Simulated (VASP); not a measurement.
# MoS2 in VASP: single point with PBEsol+D3(BJ)

Aim: the single point of MoS2 with PBEsol+D3(BJ).

Everything below comes from runs of VASP 6.6.1. Logs are shortened: lines on timing, memory, paths and dates and some standing lists are left out, and cuts for length are marked.

### Step 1. The cell of the first run

The cell holds a slab with vacuum, 3 atoms: a = 3.176 Å, b = 3.176 Å, c = 24.520 Å, α = 90.00°, β = 90.00°, γ = 120.00°.

### Step 2. Single point, PBEsol+D3(BJ)

INCAR reads:

```
SYSTEM = MoS2
PREC = Accurate
ENCUT = 400
EDIFF = 1E-6
ISMEAR = 0
SIGMA = 0.04
LREAL = .False.
LASPH = .True.
NELM = 120
ALGO = Normal
ISIF = 2
LWAVE = .False.
LCHARG = .False.
LDIPOL = .True.
IDIPOL = 3
DIPOL = 0.5 0.5 0.381
GGA = PS
IVDW = 12
NBANDS = 20
GGA_COMPAT = .False.
NELMDL = -8
```

KPOINTS reads:

```
Automatic mesh
0
Gamma
  12 12 1
  0 0 0
```

POSCAR reads:

```
MoS2
1.0
    3.1756121863      0.0000000000      0.0000000000
   -1.5878060932      2.7501608259      0.0000000000
    0.0000000000      0.0000000000     24.5200000000
S Mo
2 1
Direct
    0.6666666667      0.3333333333      0.3179365271
    0.6666666667      0.3333333333      0.4436208023
    0.3333333333      0.6666666667      0.3809165949
```

Potentials or basis: VASP PAW PBE potentials, release 64 (S, Mo_sv).

On the command line:

```console
$ cat potpaw_PBE.64/S/POTCAR potpaw_PBE.64/Mo_sv/POTCAR > POTCAR
$ mpirun -np 1 vasp_std > vasp.out
```

OUTCAR:

```text
SYSTEM = MoS2
   PREC = Accurate
   ENCUT = 400
   EDIFF = 1E-6
   ISMEAR = 0
   LREAL = .False.
   LASPH = .True.
   NELM = 120
   ISIF = 2
   GGA = PS
   IVDW = 12
   NELMDL = -8
 IVDW          = 12

 ion  position               nearest neighbor table
   1  0.667  0.333  0.318-   3 2.40   3 2.40   3 2.40
   2  0.667  0.333  0.444-   3 2.39   3 2.39   3 2.39
   3  0.333  0.667  0.381-   2 2.39   2 2.39   2 2.39   1 2.40   1 2.40   1 2.40

  LATTYP: Found a hexagonal cell.
 ALAT       =     3.1756121863
 C/A-ratio  =     7.7213458576

  Lattice vectors:

 A1 = (   3.1756121863,   0.0000000000,   0.0000000000)
 A2 = (  -1.5878060932,   2.7501608259,   0.0000000000)
 A3 = (   0.0000000000,   0.0000000000,  24.5200000000)

Analysis of symmetry for initial positions (statically):
=====================================================================
 Subroutine PRICEL returns:
 Original cell was already a primitive cell.

 Routine SETGRP: Setting up the symmetry group for a
 hexagonal supercell.

 Subroutine GETGRP returns: Found  6 space group operations
 (whereof  6 operations were pure point group operations)
 out of a pool of 24 trial point group operations.

The static configuration has the point symmetry C_3v.

Analysis of symmetry for dynamics (positions and initial velocities):
=====================================================================
 Subroutine PRICEL returns:
 Original cell was already a primitive cell.

 Routine SETGRP: Setting up the symmetry group for a
 hexagonal supercell.

 Subroutine GETGRP returns: Found  6 space group operations
 (whereof  6 operations were pure point group operations)
 out of a pool of 24 trial point group operations.

The dynamic configuration has the point symmetry C_3v.

 Subroutine INISYM returns: Found  6 space group operations
 (whereof  6 operations are pure point group operations),
 and found     1 'primitive' translations

----------------------------------------------------------------------------------------

                                     Primitive cell

  volume of cell :     214.1441

  direct lattice vectors                    reciprocal lattice vectors
     3.175612186  0.000000000  0.000000000     0.314899913  0.181807549  0.000000000
    -1.587806093  2.750160826  0.000000000     0.000000000  0.363615099  0.000000000
     0.000000000  0.000000000 24.520000000     0.000000000  0.000000000  0.040783034

[... 83 lines left out ...]
   IBRION =     -1    ionic relax: 0-MD 1-quasi-New 2-CG
   NFREE  =      0    steps in history (QN), initial steepest desc. (CG)
   ISIF   =      2    stress and relaxation
   ISYM   =      2    0-nonsym 1-usesym 2-fastsym
   POTIM  = 0.5000    time-step for ionic-motion
   TEBEG  =    0.0;   TEEND  =   0.0 temperature during run
   PSTRESS=    0.0 pullay stress
   NELECT =      26.0000    total number of electrons
   NUPDOWN=      -1.0000    fix difference up-down
   EMIN   =  10.00;   EMAX   =-10.00  energy-range for DOS
   EFERMI =   0.00;   METHOD = LEGACY
   ISMEAR =     0;   SIGMA  =   0.04  broadening in eV -4-tet -1-fermi 0-gaus
   EFERMI_NEDOS =   21; number of points for ismear=-14 and -15
   IALGO  =     38    algorithm
   IMIX   =      4    mixing-type and parameters
     AMIX     =   0.40;   BMIX     =  1.00
     AMIX_MAG =   1.60;   BMIX_MAG =  1.00
  volume/ion in A,a.u.               =      71.38       481.71
  Fermi-wavevector in a.u.,A,eV,Ry     =   0.810645  1.531897  8.941001  0.657145
  Thomas-Fermi vector in A             =   1.919858
   LORBIT       =      0    0 simple, 1 ext, 2 COOP (PROOUT), +10 PAW based schemes
   GGA     = PS    functional components
   LHFCALC =     F    Hartree Fock is set to
   AEXX    =    0.0000 exact exchange contribution
   IVDW    =    12    specifies the selected vdW correction
   LEPSILON=     F    determine dielectric tensor
   LRPA    =     F    only Hartree local field effects (RPA)
 non-spin polarized calculation
 Gauss-broadening in eV      SIGMA  =   0.04
  energy-cutoff  :      400.00
  volume of cell :      214.14
 maximum number of plane-waves:      3918
 NGX is ok and might be reduce to    24
   NGX = 11   NGY = 11   NGZ = 79

 dipolmoment           0.000000      0.000000     -0.000229 electrons x Angstroem

 number of electron      26.0000002 magnetization

 dipolmoment           0.000000      0.000000      0.000279 electrons x Angstroem

 Free energy of the ion-electron system (eV)
  ---------------------------------------------------
  ext. energy  EPLUGINS =         0.00000000
  ---------------------------------------------------
  free energy    TOTEN  =       -23.41124524 eV

  energy without entropy =      -23.41124524  energy(sigma->0) =      -23.41124524

 E-fermi :  -2.4621     XC(G=0):  -3.1353

 val. band max:       -2.7273285360   @ k =   0.0000   0.0000   0.0000
 cond. band min:      -1.1554541328   @ k =   0.3333   0.3333   0.0000
 fundamental gap:      1.5718744031
 Fermi energy:        -2.4620739122

 k-point     1 :       0.0000    0.0000    0.0000
  band No.  band energies     occupation
      1     -63.5223      2.00000
      2     -37.7147      2.00000
      3     -37.4966      2.00000
      4     -37.4966      2.00000
      5     -16.9438      2.00000
      6     -15.5440      2.00000
[... 426 lines left out ...]
     19       4.8821      0.00000
     20       6.8574      0.00000

------------------------ aborting loop because EDIFF is reached ----------------------------------------

 vacuum level on the upper side and lower side of the slab       (xc-potential included)        -0.011        -0.017

 Edisp (eV)   -0.72398

 E8    (eV) :    -0.4746

  FORCE on cell =-STRESS in cart. coord.  units (eV):
  Direction    XX          YY          ZZ          XY          YZ          ZX
  --------------------------------------------------------------------------------------
  -------------------------------------------------------------------------------------
  Total      -1.73480    -1.73480     0.07307     0.00000     0.00000    -0.00000
  in kB     -12.97942   -12.97942     0.54666     0.00000     0.00000    -0.00000
  external pressure =       -8.47 kB  Pullay stress =        0.00 kB

 VOLUME and BASIS-vectors are now :
 -----------------------------------------------------------------------------
  energy-cutoff  :      400.00
  volume of cell :      214.14
      direct lattice vectors                 reciprocal lattice vectors
     3.175612186  0.000000000  0.000000000     0.314899913  0.181807549  0.000000000
    -1.587806093  2.750160826  0.000000000     0.000000000  0.363615099  0.000000000
     0.000000000  0.000000000 24.520000000     0.000000000  0.000000000  0.040783034

 POSITION                                       TOTAL-FORCE (eV/Angst)
 -----------------------------------------------------------------------------------
      1.58781      0.91672      7.79580         0.000000      0.000000     -0.008383
      1.58781      0.91672     10.87758        -0.000000     -0.000000      0.114006
     -0.00000      1.83344      9.34007         0.000000      0.000000     -0.105624
 -----------------------------------------------------------------------------------
    total drift:                               -0.000000     -0.000000      0.000470

  FREE ENERGIE OF THE ION-ELECTRON SYSTEM (eV)
  ---------------------------------------------------
  free  energy   TOTEN  =       -24.1352226472 eV

  energy  without entropy=      -24.1352226472  energy(sigma->0) =      -24.13522265

 vacuum level on the upper side and lower side of the slab         3.168         3.162
```

Wall time 95 s (1 thread of Intel Xeon 8259CL, shared host); peak memory 0.29 GiB.

What came out:

- Free energy: -24.1352 eV
- Largest force: 0.114 eV/Å
- Band gap on the k mesh: 1.57 eV (least direct gap 1.67 eV)
- Dispersion energy per atom: -0.241 eV

Forces in eV/Å, atoms in the order of the input:
```
S    0.000  0.000 -0.008
S    0.000  0.000  0.114
Mo   0.000  0.000 -0.106
```

Levels at points of the mesh, in eV from the valence-band top:
| k point | band 10 | band 11 | band 12 | band 13 | band 14 | band 15 | band 16 | band 17 |
| --- | --- | --- | --- | --- | --- | --- | --- | --- |
| (0.00, 0.00, 0.00) | -1.78 | -1.64 | -1.64 | 0.00 | 2.74 | 2.74 | 3.06 | 3.06 |
| (0.50, 0.00, 0.00) | -3.32 | -1.88 | -1.07 | -0.70 | 2.20 | 2.74 | 3.88 | 4.39 |

Caveat: the PAW data sets were made with another functional, which shifts forces and pressure a little.
